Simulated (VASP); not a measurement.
# CdSe (P4/mmm) in VASP: a series of runs

CdSe is run at these levels: PBE; tasks: single point, relaxation of cell and atoms.

Everything below comes from runs of VASP 6.6.1. Logs are shortened: lines on timing, memory, paths and dates and some standing lists are left out, and cuts for length are marked.

### Step 1. The cell of the first run

Symmetry: P4/mmm, No. 123, tetragonal system. Conventional cell: a = 2.826 Å, b = 2.826 Å, c = 6.127 Å, α = 90.00°, β = 90.00°, γ = 90.00°. Cd (site symmetry 4/mmm) has 4 Cd at 2.83 Å and 2 Se at 3.06 Å within 3.7 Å. Within 3.7 Å of Se (site symmetry 4/mmm) lie 4 Se at 2.83 Å and 2 Cd at 3.06 Å.

The cell was generated, and may not be a known phase.

### Step 2. Single point, PBE

Input file INCAR:

```
SYSTEM = CdSe
PREC = Accurate
ENCUT = 520
EDIFF = 1E-7
ISMEAR = 0
SIGMA = 0.1
LREAL = .False.
LASPH = .True.
NELM = 80
ALGO = Normal
ISIF = 2
LWAVE = .False.
LCHARG = .False.
GGA = PE
NBANDS = 16
```

Input file KPOINTS:

```
regular mesh
0
Gamma
  14 14 12
  0 0 0
```

Input file POSCAR:

```
CdSe
1.0
    2.8257779911      0.0000000000      0.0000000000
    0.0000000000      2.8257779911      0.0000000000
    0.0000000000      0.0000000000      6.1268755841
Cd Se
1 1
Direct
    0.0000000000      0.0000000000      0.0000000000
    0.0000000000      0.0000000000      0.5000000000
```

Potentials or basis: VASP PAW PBE potentials, release 64 (Cd, Se).

Launch:

```bash
$ cat potpaw_PBE.64/Cd/POTCAR potpaw_PBE.64/Se/POTCAR > POTCAR
$ mpirun -np 1 vasp_std > vasp.out
```

OUTCAR:

```text
SYSTEM = CdSe
   PREC = Accurate
   ENCUT = 520
   EDIFF = 1E-7
   ISMEAR = 0
   LREAL = .False.
   LASPH = .True.
   NELM = 80
   ISIF = 2
   GGA = PE

 ion  position               nearest neighbor table
   1  0.000  0.000  0.000-   2 3.06   2 3.06
   2  0.000  0.000  0.500-   1 3.06   1 3.06

  LATTYP: Found a simple tetragonal cell.
 ALAT       =     2.8257779911
 C/A-ratio  =     2.1682084026

  Lattice vectors:

 A1 = (   2.8257779911,   0.0000000000,   0.0000000000)
 A2 = (   0.0000000000,   2.8257779911,   0.0000000000)
 A3 = (   0.0000000000,   0.0000000000,   6.1268755841)

Analysis of symmetry for initial positions (statically):
=====================================================================
 Subroutine PRICEL returns:
 Original cell was already a primitive cell.

 Routine SETGRP: Setting up the symmetry group for a
 simple tetragonal supercell.

 Subroutine GETGRP returns: Found 16 space group operations
 (whereof 16 operations were pure point group operations)
 out of a pool of 16 trial point group operations.

The static configuration has the point symmetry D_4h.

Analysis of symmetry for dynamics (positions and initial velocities):
=====================================================================
 Subroutine PRICEL returns:
 Original cell was already a primitive cell.

 Routine SETGRP: Setting up the symmetry group for a
 simple tetragonal supercell.

 Subroutine GETGRP returns: Found 16 space group operations
 (whereof 16 operations were pure point group operations)
 out of a pool of 16 trial point group operations.

The dynamic configuration has the point symmetry D_4h.

 Subroutine INISYM returns: Found 16 space group operations
 (whereof 16 operations are pure point group operations),
 and found     1 'primitive' translations

----------------------------------------------------------------------------------------

                                     Primitive cell

  volume of cell :      48.9232

  direct lattice vectors                    reciprocal lattice vectors
     2.825777991  0.000000000  0.000000000     0.353884843  0.000000000  0.000000000
     0.000000000  2.825777991  0.000000000     0.000000000  0.353884843  0.000000000
     0.000000000  0.000000000  6.126875584     0.000000000  0.000000000  0.163215327

  length of vectors
     2.825777991  2.825777991  6.126875584     0.353884843  0.353884843  0.163215327

  position of ions in fractional coordinates (direct lattice)
     0.000000000  0.000000000  0.000000000
[... 79 lines left out ...]
   LREAL  =      F    real-space projection
   EDIFFG = 0.1E-05   stopping-criterion for IOM
   NSW    =      0    number of steps for IOM
   IBRION =     -1    ionic relax: 0-MD 1-quasi-New 2-CG
   NFREE  =      0    steps in history (QN), initial steepest desc. (CG)
   ISIF   =      2    stress and relaxation
   ISYM   =      2    0-nonsym 1-usesym 2-fastsym
   POTIM  = 0.5000    time-step for ionic-motion
   TEBEG  =    0.0;   TEEND  =   0.0 temperature during run
   PSTRESS=    0.0 pullay stress
   NELECT =      18.0000    total number of electrons
   NUPDOWN=      -1.0000    fix difference up-down
   EMIN   =  10.00;   EMAX   =-10.00  energy-range for DOS
   EFERMI =   0.00;   METHOD = LEGACY
   ISMEAR =     0;   SIGMA  =   0.10  broadening in eV -4-tet -1-fermi 0-gaus
   EFERMI_NEDOS =   21; number of points for ismear=-14 and -15
   IALGO  =     38    algorithm
   IMIX   =      4    mixing-type and parameters
     AMIX     =   0.40;   BMIX     =  1.00
     AMIX_MAG =   1.60;   BMIX_MAG =  1.00
  volume/ion in A,a.u.               =      24.46       165.08
  Fermi-wavevector in a.u.,A,eV,Ry     =   1.173079  2.216798 18.723175  1.376115
  Thomas-Fermi vector in A             =   2.309498
   LORBIT       =      0    0 simple, 1 ext, 2 COOP (PROOUT), +10 PAW based schemes
   GGA     = PE    functional components
   LHFCALC =     F    Hartree Fock is set to
   AEXX    =    0.0000 exact exchange contribution
   IVDW    =     0    specifies the selected vdW correction
   LEPSILON=     F    determine dielectric tensor
   LRPA    =     F    only Hartree local field effects (RPA)
 non-spin polarized calculation
 Gauss-broadening in eV      SIGMA  =   0.10
  energy-cutoff  :      520.00
  volume of cell :       48.92
 maximum number of plane-waves:      1348
 NGX is ok and might be reduce to    24

 number of electron      17.9999997 magnetization

 Free energy of the ion-electron system (eV)
  ---------------------------------------------------
  ext. energy  EPLUGINS =         0.00000000
  ---------------------------------------------------
  free energy    TOTEN  =        -4.17101337 eV

  energy without entropy =       -4.16513848  energy(sigma->0) =       -4.16807593

 E-fermi :   2.7077     XC(G=0):  -9.9040

 val. band max:        2.7076277312   @ k =   0.3571   0.1429   0.5000
 cond. band min:       2.7101664855   @ k =   0.4286   0.2143   0.4167
 fundamental gap:      0.0025387542
 Fermi energy:         2.7077062842

 k-point     1 :       0.0000    0.0000    0.0000
  band No.  band energies     occupation
      1     -12.0962      2.00000
      2      -6.9333      2.00000
      3      -6.4470      2.00000
      4      -5.3529      2.00000
      5      -5.3529      2.00000
      6      -5.1187      2.00000
[... 433 lines left out ...]
      3      -5.9709      2.00000
      4      -5.9146      2.00000
      5      -5.5969      2.00000
      6      -5.3829      2.00000
[... 8 lines left out ...]
     15      13.1675      0.00000
     16      14.4348      0.00000

 [... further k-points ...]

------------------------ aborting loop because EDIFF is reached ----------------------------------------

  FORCE on cell =-STRESS in cart. coord.  units (eV):
  Direction    XX          YY          ZZ          XY          YZ          ZX
  --------------------------------------------------------------------------------------
  -------------------------------------------------------------------------------------
  Total        0.0587661      0.0587661      0.0436457      0.0000000      0.0000000     -0.0000000
  in kB        1.9245195      1.9245195      1.4293428      0.0000000      0.0000000     -0.0000000
  external PRESSURE =       1.7594606 kB  Pullay stress =       0.0000000 kB

 VOLUME and BASIS-vectors are now :
 -----------------------------------------------------------------------------
  energy-cutoff  :      520.00
  volume of cell :       48.92
      direct lattice vectors                 reciprocal lattice vectors
     2.825777991  0.000000000  0.000000000     0.353884843  0.000000000  0.000000000
     0.000000000  2.825777991  0.000000000     0.000000000  0.353884843  0.000000000
     0.000000000  0.000000000  6.126875584     0.000000000  0.000000000  0.163215327

 POSITION                                       TOTAL-FORCE (eV/Angst)
 -----------------------------------------------------------------------------------
      0.00000      0.00000      0.00000         0.000000      0.000000      0.000000
      0.00000      0.00000      3.06344         0.000000      0.000000      0.000000
 -----------------------------------------------------------------------------------
    total drift:                                0.000000     -0.000000      0.000000

  FREE ENERGIE OF THE ION-ELECTRON SYSTEM (eV)
  ---------------------------------------------------
  free  energy   TOTEN  =        -4.1710133740 eV

  energy  without entropy=       -4.1651384796  energy(sigma->0) =       -4.16807593
```

Wall time 52 s (1 thread of Intel Xeon 6975P-C (Granite Rapids), shared host); peak memory 0.32 GiB.

What came out:

```
Free energy            : -4.1710 eV
Pressure               : 0.2 GPa
Band gap on the k mesh : zero (bands 9 and 10 overlap by 4.32 eV)
```

### Step 3. Single point, PBE

This run uses another cell than the first one, of 24.37 Å³/atom.

Input file INCAR:

```
SYSTEM = CdSe
ALGO     = Normal         ! electronic algorithm
EDIFF    = 1E-6           ! SCF threshold, eV
ENCUT    = 520            ! plane-wave cutoff, eV
GGA      = PE             ! functional
ISIF     = 2              ! what is computed and relaxed
ISMEAR   = 0              ! smearing method
LASPH    = .TRUE.         ! aspherical terms in the spheres
LCHARG   = .FALSE.        ! write CHGCAR
LREAL    = .FALSE.        ! projectors in reciprocal space
LWAVE    = .FALSE.        ! write WAVECAR
NBANDS   = 16             ! bands
NELM     = 60             ! most SCF steps
PREC     = Accurate       ! precision mode
SIGMA    = 0.1            ! smearing width, eV
```

Input file KPOINTS:

```
k-points
0
G
  20 20 10
  0 0 0
```

Input file POSCAR:

```
CdSe
1.0
    2.8304723393      0.0000000000      0.0000000000
    0.0000000000      2.8304723393      0.0000000000
    0.0000000000      0.0000000000      6.0839535586
Cd Se
1 1
Direct
    0.0000000000      0.0000000000      0.0000000000
    0.0000000000      0.0000000000      0.5000000000
```

Potentials or basis: VASP PAW PBE potentials, release 64 (Cd, Se).

Launch:

```bash
$ cat potpaw_PBE.64/Cd/POTCAR potpaw_PBE.64/Se/POTCAR > POTCAR
$ mpirun -np 1 vasp_std > vasp.out
```

It took 68 s on 1 thread of Intel Xeon 6975P-C (Granite Rapids), shared host; peak memory 0.43 GiB.

It converged, with:

| Quantity | Value |
| --- | --- |
| Free energy | -4.1828 eV |
| Pressure | 0.2 GPa |
| Band gap on the k mesh | zero (bands 9 and 10 overlap by 4.22 eV) |

Levels at points of the mesh, in eV from the Fermi level:
```tsv
k point	band 5	band 6	band 7	band 8	band 9	band 10	band 11	band 12	band 13	band 14
(0.00, 0.00, 0.00)	-8.08	-7.85	-5.49	-4.76	2.38	2.38	4.80	8.94	9.48	9.89
(0.50, 0.00, 0.00)	-8.01	-7.91	-5.84	-2.47	-0.36	-0.22	3.75	4.53	8.30	11.96
(0.50, 0.50, 0.00)	-7.89	-7.37	-3.95	-3.95	-0.54	3.43	3.43	4.14	5.29	7.83
(0.00, 0.00, 0.50)	-8.08	-7.85	-6.97	-1.30	0.94	2.41	2.41	8.92	9.54	12.44
(0.50, 0.00, 0.50)	-8.13	-8.01	-5.67	-2.86	-0.94	2.07	3.77	4.74	6.84	8.46
(0.50, 0.50, 0.50)	-8.13	-7.37	-3.86	-3.86	-0.38	2.86	2.86	4.20	7.08	7.51
```

(Part 1 of 2 ends here.)
